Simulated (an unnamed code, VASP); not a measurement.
# One calculation of SnS2, two programs

File INCAR:

```
PREC     = Accurate       # precision mode
ENCUT    = 500            # plane-wave cutoff, eV
EDIFF    = 1E-6           # SCF threshold, eV
ISMEAR   = 0              # smearing method
SIGMA    = 0.05           # smearing width, eV
LREAL    = F              # projectors in reciprocal space
LASPH    = T              # aspherical terms in the spheres
NELM     = 120            # most SCF steps
ALGO     = Normal         # electronic algorithm
ISIF     = 2              # what is computed and relaxed
LWAVE    = F              # write WAVECAR
LCHARG   = T              # write CHGCAR
GGA      = PE             # functional
LELF     = T              # ELF
LVHAR    = T            
NBANDS   = 20             # bands
GGA_COMPAT= F
```

File KPOINTS:

```
Automatic mesh
0
Gamma
  8 8 4
```

POSCAR

```
SnS2
1.0
    3.5328971147      0.0000000000      0.0000000000
   -1.7664485573      3.0595786503      0.0000000000
    0.0000000000      0.0000000000      5.6992962888
Sn S
1 2
Direct
    0.0000000000      0.0000000000      0.0000000000
    0.3333333333      0.6666666667      0.2520000000
    0.6666666667      0.3333333333      0.7480000000
```

Input for the unnamed code:

```yaml
crystal:
  lattice:
    - [3.5328971147, 0.0, 0.0]
    - [-1.7664485573, 3.0595786503, 0.0]
    - [0.0, 0.0, 5.6992962888]
  atoms:
    - { symbol: Sn, position: [0.0, 0.0, 0.0] }
    - { symbol: S, position: [0.3333333333, 0.6666666667, 0.252] }
    - { symbol: S, position: [0.6666666667, 0.3333333333, 0.748] }
basis:
  ecutwfc: 420
  ecutrho_ratio: 4
kpoints:
  mp_grid: { grid: [8, 8, 4] }
hamiltonian:
  xc: pbe
scf:
  occupations: { method: gaussian, width: 0.05 }
output:
  forces: true
  stress: true
  eigenvalues: true
```

Alike in both runs: task single point; functional PBE; k mesh 8 × 8 × 4; occupations gaussian, width 0.05 eV; no spin polarisation.

|  | VASP | unnamed code |
| --- | --- | --- |
| version | VASP 6.6.1 | unnamed code |
| potentials or method | VASP PAW PBE potentials, release 64 (Sn_d, S) | scalar-relativistic, plane waves, PAW |
| plane-wave cutoff (eV) | 500 | 420 |
| valence electrons in the cell | 26 | 26 |

The unnamed code gave:

```
gap on the k mesh at the Fermi level (eV)                     : 1.62
least direct gap on the mesh (eV)                             : 2.15
pressure (GPa)                                                : 13.4
traceless stress, the component that is largest in VASP (GPa) : -1.18
rms of the force components (eV/Å)                            : 0.516
```

Task: What did VASP give for the same quantities?

Result: gap on the k mesh at the Fermi level (eV): 1.64; least direct gap on the mesh (eV): 2.15; pressure (GPa): 13.2; traceless stress, the component that is largest in VASP (GPa): -1.14; rms of the force components (eV/Å): 0.511.

Atom by atom the forces differ by 0.005 eV/Å (rms over components).

Cost of the runs:

|  | unnamed code | VASP |
| --- | --- | --- |
| wall time | 0.72 s | not given |
| run on | 4 threads | 1 core |
| processor | Arm Neoverse V1 | Intel Xeon Platinum 8259CL (Skylake/Cascade Lake) |
| launch command | `dft run input.yaml --threads 4 --pin off --max-ram 8192MiB --backend cpu --events-out ev --progress --plain --runs-dir out` | `mpirun -np 1 vasp_std > vasp.out` |

Each run was timed once on a host shared with other jobs, which can slow it. A run may also have computed things that aren't shown. The unnamed code was a development build. These times show the scale of the cost.
